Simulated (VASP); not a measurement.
# Ga in VASP: a series of runs, part 3 of 3

VASP 6.6.1. Earlier steps stand in the parts before.

## (6) Electric field gradients, LDA (equal xy, yz and zx shear strains of +1 %)

File INCAR:

```
SYSTEM = Ga
ALGO = Normal ; EDIFF = 1E-8
ENCUT = 520 ; GGA = CA
ISIF = 2 ; ISMEAR = -1
LASPH = .True. ; LCHARG = .False.
LEFG = .True. ; LREAL = .False.
LWAVE = .False. ; NBANDS = 20
NELM = 80 ; PREC = Accurate
SIGMA = 0.08
```

File KPOINTS:

```
k-points
0
Gamma
  12 12 10
  0 0 0
```

File POSCAR:

```
Ga
1.0
    1.4296750000     -4.0577500000     -0.0130750000
    1.4703250000      4.0722500000      0.0275750000
    0.0158500000      0.0158500000      3.1700000000
Ga
2
Direct
    0.8670000000      0.1330000000      0.2500000000
    0.1330000000      0.8670000000      0.7500000000
```

Potentials or basis: VASP PAW LDA potentials, release 64 (Ga_d).

Command:

```
$ cat potpaw_LDA.64/Ga_d/POTCAR > POTCAR
$ mpirun -np 1 vasp_std > vasp.out
```

OUTCAR:

```text
SYSTEM = Ga
   EDIFF = 1E-8
   ENCUT = 520
   GGA = CA
   ISIF = 2
   ISMEAR = -1
   LASPH = .True.
   LREAL = .False.
   NELM = 80
   PREC = Accurate

 ion  position               nearest neighbor table
   1  0.867  0.133  0.250-   2 2.67   2 2.69   2 2.86   2 2.86   2 2.86   2 2.90
   2  0.133  0.867  0.750-   1 2.67   1 2.69   1 2.86   1 2.86   1 2.86   1 2.90

  LATTYP: Found a triclinic cell.
 ALAT       =     4.3296461805
 B/A-ratio  =     0.6698174350
 C/A-ratio  =     0.7321797479
 COS(alpha) =     0.0100244988
 COS(beta)  =     0.0127692866
 COS(gamma) =     0.3443207120

  Lattice vectors:

 A1 = (  -1.4703250000,  -4.0722500000,  -0.0275750000)
 A2 = (  -2.9000000000,  -0.0145000000,  -0.0145000000)
 A3 = (  -0.0158500000,  -0.0158500000,  -3.1700000000)

Analysis of symmetry for initial positions (statically):
=====================================================================
 Subroutine PRICEL returns:
 Original cell was already a primitive cell.

 Routine SETGRP: Setting up the symmetry group for a
 triclinic supercell.

 Subroutine GETGRP returns: Found  2 space group operations
 (whereof  2 operations were pure point group operations)
 out of a pool of  2 trial point group operations.

The static configuration has the point symmetry S_2 .

Analysis of symmetry for dynamics (positions and initial velocities):
=====================================================================
 Subroutine PRICEL returns:
 Original cell was already a primitive cell.

 Routine SETGRP: Setting up the symmetry group for a
 triclinic supercell.

 Subroutine GETGRP returns: Found  2 space group operations
[... 158 lines left out ...]
  band No.  band energies     occupation
      1      -9.8801      2.00000
      2      -9.8581      2.00000
      3      -9.7878      2.00000
      4      -9.7722      2.00000
      5      -9.5830      2.00000
      6      -9.5671      2.00000
[... 541 lines left out ...]
     19      16.3890      0.00000
     20      17.5209      0.00000

 [... further k-points ...]

------------------------ aborting loop because EDIFF is reached ----------------------------------------

  FORCE on cell =-STRESS in cart. coord.  units (eV):
  Direction    XX          YY          ZZ          XY          YZ          ZX
  --------------------------------------------------------------------------------------
  -------------------------------------------------------------------------------------
  Total       -1.3544432     -0.6916132     -0.5710584     -0.0008210     -0.0818084      0.0211827
  in kB      -58.0745739    -29.6543589    -24.4853201     -0.0352018     -3.5077070      0.9082534
  external PRESSURE =     -37.4047510 kB  Pullay stress =       0.0000000 kB

 VOLUME and BASIS-vectors are now :
 -----------------------------------------------------------------------------
  energy-cutoff  :      520.00
  volume of cell :       37.37
      direct lattice vectors                 reciprocal lattice vectors
     1.429675000 -4.057750000 -0.013075000     0.345456720 -0.124722995 -0.001103669
     1.470325000  4.072250000  0.027575000     0.344232766  0.121291704 -0.002327622
     0.015850000  0.015850000  3.170000000    -0.001569518 -0.001569518  0.315473108

 POSITION                                       TOTAL-FORCE (eV/Angst)
 -----------------------------------------------------------------------------------
      1.43904     -2.97250      0.78483         0.003994      0.180072     -0.008718
      1.47681      3.00285      2.39967        -0.003994     -0.180072      0.008718
 -----------------------------------------------------------------------------------
    total drift:                                0.000000      0.000000     -0.000000

  FREE ENERGIE OF THE ION-ELECTRON SYSTEM (eV)
  ---------------------------------------------------
  free  energy   TOTEN  =        -7.1086685144 eV

  energy  without entropy=       -7.0912428154  energy(sigma->0) =       -7.09995566

 Electric field gradients (V/A^2)
---------------------------------------------------------------------
 ion       V_xx      V_yy      V_zz      V_xy      V_xz      V_yz
---------------------------------------------------------------------
   1      10.755   -27.532    16.777     0.746     0.686     2.700
   2      10.755   -27.532    16.777     0.746     0.686     2.700
---------------------------------------------------------------------

 Electric field gradients after diagonalization (V/A^2)
 (convention: |V_zz| > |V_xx| > |V_yy|)
----------------------------------------------------------------------
 ion       V_xx      V_yy      V_zz     asymmetry (V_yy - V_xx)/ V_zz
----------------------------------------------------------------------
   1      17.026    10.682   -27.709       0.229
   2      17.026    10.682   -27.709       0.229
----------------------------------------------------------------------

           NMR quadrupolar parameters

 Cq : quadrupolar parameter    Cq=e*Q*V_zz/h
 eta: asymmetry parameters     (V_yy - V_xx)/ V_zz
 Q  : nuclear electric quadrupole moment in mb (millibarn)
----------------------------------------------------------------------
 ion       Cq(MHz)       eta       Q (mb)
----------------------------------------------------------------------
   1      -0.067       0.229       1.000
   2      -0.067       0.229       1.000
----------------------------------------------------------------------
```

OSZICAR:

```text
N       E                     dE             d eps       ncg     rms          rms(c)
DAV:   1     0.131781119882E+03    0.13178E+03   -0.13251E+04 30328   0.245E+03
DAV:   2     0.454277572112E+01   -0.12724E+03   -0.12414E+03 29836   0.387E+02
DAV:   3    -0.700509949632E+01   -0.11548E+02   -0.11486E+02 32680   0.953E+01
DAV:   4    -0.718236172057E+01   -0.17726E+00   -0.17716E+00 32988   0.130E+01
DAV:   5    -0.718530120693E+01   -0.29395E-02   -0.29394E-02 32880   0.166E+00    0.140E+00
DAV:   6    -0.712457367934E+01    0.60728E-01   -0.10225E-01 39744   0.522E+00    0.692E-01
DAV:   7    -0.711023476299E+01    0.14339E-01   -0.17666E-02 41740   0.174E+00    0.190E-01
DAV:   8    -0.710866212685E+01    0.15726E-02   -0.24372E-03 32228   0.679E-01    0.166E-02
DAV:   9    -0.710866896603E+01   -0.68392E-05   -0.86175E-05 32948   0.988E-02    0.583E-03
DAV:  10    -0.710866853344E+01    0.43259E-06   -0.58832E-06 33916   0.306E-02    0.132E-03
DAV:  11    -0.710866852016E+01    0.13276E-07   -0.42282E-07 33832   0.786E-03    0.485E-04
DAV:  12    -0.710866851441E+01    0.57516E-08   -0.54597E-08 33580   0.309E-03
   1 F= -.71086685E+01 E0= -.70999557E+01  d E =-.174257E-01
```

stdout:

```text
POSCAR found type information on POSCAR Ga
 POSCAR found :  1 types and       2 ions
 scaLAPACK will be used
 LDA part: xc-table for (Slater(with rela. corr.)+CA(PZ))
 , standard interpolation
 POSCAR, INCAR and KPOINTS ok, starting setup
 FFT: planning ... GRIDC
 FFT: planning ... GRID_SOFT
 FFT: planning ... GRID
 WAVECAR not read
 entering main loop
ion   1
     0.0000481     0.0002482    -0.0149642    -0.0026943     0.0017475    -0.0855714
     0.0000628     0.0002482    -0.0149642    -0.0026943     0.0017475    -0.0855714
     0.0000820     0.0002482    -0.0149642    -0.0026943     0.0017475    -0.0855714
     0.0001070     0.0002482    -0.0149642    -0.0026943     0.0017475    -0.0855714

     0.0000481    -0.6959100    -2.5234836   -13.4483191    -0.6352197   -17.8430253
     0.0000628    -0.6958973    -2.5234430   -13.4480852    -0.6352081   -17.8427358
     0.0000820    -0.6958780    -2.5233817   -13.4477313    -0.6351904   -17.8422983
     0.0001070    -0.6958490    -2.5232897   -13.4471987    -0.6351638   -17.8416412

ion   2
     0.0000481     0.0002482    -0.0149642    -0.0026943     0.0017475    -0.0855714
     0.0000628     0.0002482    -0.0149642    -0.0026943     0.0017475    -0.0855714
     0.0000820     0.0002482    -0.0149642    -0.0026943     0.0017475    -0.0855714
     0.0001070     0.0002482    -0.0149642    -0.0026943     0.0017475    -0.0855714

     0.0000481    -0.6959100    -2.5234836   -13.4483191    -0.6352197   -17.8430253
     0.0000628    -0.6958973    -2.5234430   -13.4480852    -0.6352081   -17.8427358
     0.0000820    -0.6958780    -2.5233817   -13.4477313    -0.6351904   -17.8422983
     0.0001070    -0.6958490    -2.5232897   -13.4471987    -0.6351638   -17.8416412
```

Wall time 7 min (1 thread of Intel Xeon (Emerald Rapids), shared host); peak memory 0.5 GiB.

Results:

```yaml
Free_energy: -7.1087 eV
Pressure: -3.7 GPa
Largest_force: 0.180 eV/Å
Band_gap_on_the_k_mesh: zero (bands 13 and 14 overlap by 9.27 eV)
Largest_electric_field_gradient_by_atom: Ga -27.7 V/Å²
```

Forces on the atoms (eV/Å):
```
Ga   0.004  0.180 -0.009
Ga  -0.004 -0.180  0.009
```

Electric field gradients, principal values (V/Å²):
| atom | least | middle | greatest (by size) |
| --- | --- | --- | --- |
| 1 Ga | 10.682 | 17.026 | -27.709 |
| 2 Ga | 10.682 | 17.026 | -27.709 |

Caveat: the cell differs from its parent crystal (equal xy, yz and zx shear strains of +1 %); the cell stands under tension; without QUAD_EFG the Cq values of the log hold for a quadrupole moment of 1 mb, not for the nuclei.

## (7) The runs side by side

```tsv
cell	gap on the mesh (eV)	pressure (GPa)	largest force (eV/Å)
a = 4.373, b = 4.373, c = 3.212 Å, angles 90.0, 90.0, 140.7°, 2 atoms	none	-5.3	0.16
a = 4.228, b = 4.228, c = 3.105 Å, angles 90.0, 90.0, 140.7°, 2 atoms	none	-0.5	0.21
a = 4.343, b = 4.289, c = 3.170 Å, angles 91.5, 89.3, 140.7°, 2 atoms	none	-3.7	0.18
a = 4.302, b = 4.330, c = 3.170 Å, angles 89.3, 90.3, 140.7°, 2 atoms	none	-3.7	0.18
```

Alike in all rows: task electric field gradients; level LDA; potentials or basis VASP PAW LDA potentials, release 64 (Ga_d); no spin polarisation; k mesh 12 × 12 × 10; cutoff (eV) 520; smearing fermi-dirac 0.08 eV.

Caveats: the cell stands under tension (at least some runs).

Total energies depend on the potentials used, so only differences within one code and one set of settings carry meaning.
